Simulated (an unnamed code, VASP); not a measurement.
SnO in VASP and in the unnamed code

INCAR

```
PREC     = Accurate       # precision mode
ENCUT    = 520            # plane-wave cutoff, eV
EDIFF    = 1E-6           # SCF threshold, eV
ISMEAR   = 0              # smearing method
SIGMA    = 0.1            # smearing width, eV
LREAL    = Auto         
LASPH    = T              # aspherical terms in the spheres
NELM     = 60             # most SCF steps
ALGO     = Normal         # electronic algorithm
ISIF     = 2              # what is computed and relaxed
LWAVE    = F              # write WAVECAR
LCHARG   = F              # write CHGCAR
LDIPOL   = T            
IDIPOL   = 3            
DIPOL    = 0.5 0.5 0.500
GGA      = PE             # functional
IVDW     = 12             # dispersion correction
NBANDS   = 116            # bands
KPAR     = 4
```

File KPOINTS:

```
Automatic mesh
0
Gamma
  9 4 1
```

POSCAR

```
SnO
1.0
    3.8360583204      0.0000000000      0.0000000000
    0.0000000000      9.5178525435      0.0000000000
    0.0000000000      0.0000000000     22.6734672488
O Sn
10 10
Direct
    0.4998121446      0.1215021389      0.3307831095
    0.5001822969      0.6215021389      0.3308426773
    0.9998197906      0.1215021389      0.4153751341
    0.0001718718      0.6215021389      0.4154377593
    0.4998093654      0.1215021389      0.4999702161
    0.5001795177      0.6215021389      0.5000297839
    0.9998170113      0.1215021389      0.5845622407
    0.0001690925      0.6215021389      0.5846248659
    0.4998065862      0.1215021389      0.6691573227
    0.5001767385      0.6215021389      0.6692168905
    0.9998877540      0.9997679361      0.3307943730
    0.0001066875      0.4997679361      0.3308314138
    0.4998690718      0.2432277863      0.4153850006
    0.5001225905      0.7432277863      0.4154278928
    0.9998849748      0.9997679361      0.4999814796
    0.0001039083      0.4997679361      0.5000185204
    0.4998662926      0.2432277863      0.5845721072
    0.5001198113      0.7432277863      0.5846149994
    0.9998821956      0.9997679361      0.6691685862
    0.0001011291      0.4997679361      0.6692056270
```

Input for the unnamed code:

```yaml
crystal:
  lattice:
    - [3.8360583204, 0.0, 0.0]
    - [0.0, 9.5178525435, 0.0]
    - [0.0, 0.0, 22.6734672488]
  atoms:
    - { symbol: O, position: [0.4998121446, 0.1215021389, 0.3307831095] }
    - { symbol: Sn, position: [0.999887754, 0.9997679361, 0.330794373] }
    - { symbol: Sn, position: [0.0001066875, 0.4997679361, 0.3308314138] }
    - { symbol: O, position: [0.5001822969, 0.6215021389, 0.3308426773] }
    - { symbol: O, position: [0.9998197906, 0.1215021389, 0.4153751341] }
    - { symbol: Sn, position: [0.4998690718, 0.2432277863, 0.4153850006] }
    - { symbol: Sn, position: [0.5001225905, 0.7432277863, 0.4154278928] }
    - { symbol: O, position: [0.0001718718, 0.6215021389, 0.4154377593] }
    - { symbol: O, position: [0.4998093654, 0.1215021389, 0.4999702161] }
    - { symbol: Sn, position: [0.9998849748, 0.9997679361, 0.4999814796] }
    - { symbol: O, position: [0.5001795177, 0.6215021389, 0.5000297839] }
    - { symbol: Sn, position: [0.0001039083, 0.4997679361, 0.5000185204] }
    - { symbol: O, position: [0.9998170113, 0.1215021389, 0.5845622407] }
    - { symbol: Sn, position: [0.4998662926, 0.2432277863, 0.5845721072] }
    - { symbol: Sn, position: [0.5001198113, 0.7432277863, 0.5846149994] }
    - { symbol: O, position: [0.0001690925, 0.6215021389, 0.5846248659] }
    - { symbol: O, position: [0.4998065862, 0.1215021389, 0.6691573227] }
    - { symbol: Sn, position: [0.9998821956, 0.9997679361, 0.6691685862] }
    - { symbol: O, position: [0.5001767385, 0.6215021389, 0.6692168905] }
    - { symbol: Sn, position: [0.0001011291, 0.4997679361, 0.669205627] }
basis:
  ecutwfc: 420
kpoints:
  mp_grid: { grid: [9, 4, 1] }
hamiltonian:
  xc: pbe
  dispersion: d3bj
scf:
  occupations: { method: gaussian, width: 0.1 }
output:
  forces: true
  stress: true
  eigenvalues: true
efield:
  axis: 3
  dipole_correction: true
  ramp_width: 0.04
```

Alike in both runs: task single point; functional PBE; dispersion D3(BJ); k mesh 9 × 4 × 1; occupations gaussian, width 0.1 eV; no spin polarisation.

```csv
,VASP,unnamed code
version,VASP 6.6.1,unnamed code
potentials or method,"VASP PAW PBE potentials, release 64 (O, Sn_d)","scalar-relativistic, plane waves, PAW"
plane-wave cutoff (eV),520,420
valence electrons in the cell,200,200
```

|  | VASP | unnamed code | unnamed code less VASP |
| --- | --- | --- | --- |
| gap on the k mesh at the Fermi level (eV) | 0.49 | 0.49 | +0.003 |
| least direct gap on the mesh (eV) | 1.42 | 1.43 | +0.005 |
| rms of the force components (eV/Å) | 0.347 | 0.362 | +0.0156 |

Run times:

|  | VASP | unnamed code |
| --- | --- | --- |
| wall time | not given | 128 s |
| run on | 4 cores (one MPI rank each) | 2 threads |
| processor | AMD EPYC 7R13 (Zen 3) | Arm Neoverse V2 |
| launch command | `mpirun -np 4 vasp_std > vasp.out` | `dft run input.yaml --threads 2 --pin off --max-ram 5120MiB --backend cpu --events-out ev --progress --plain --runs-dir out` |

Each run was timed once on a host shared with other jobs, which can slow it. A run may also have computed things that aren't shown. The unnamed code was a development build.
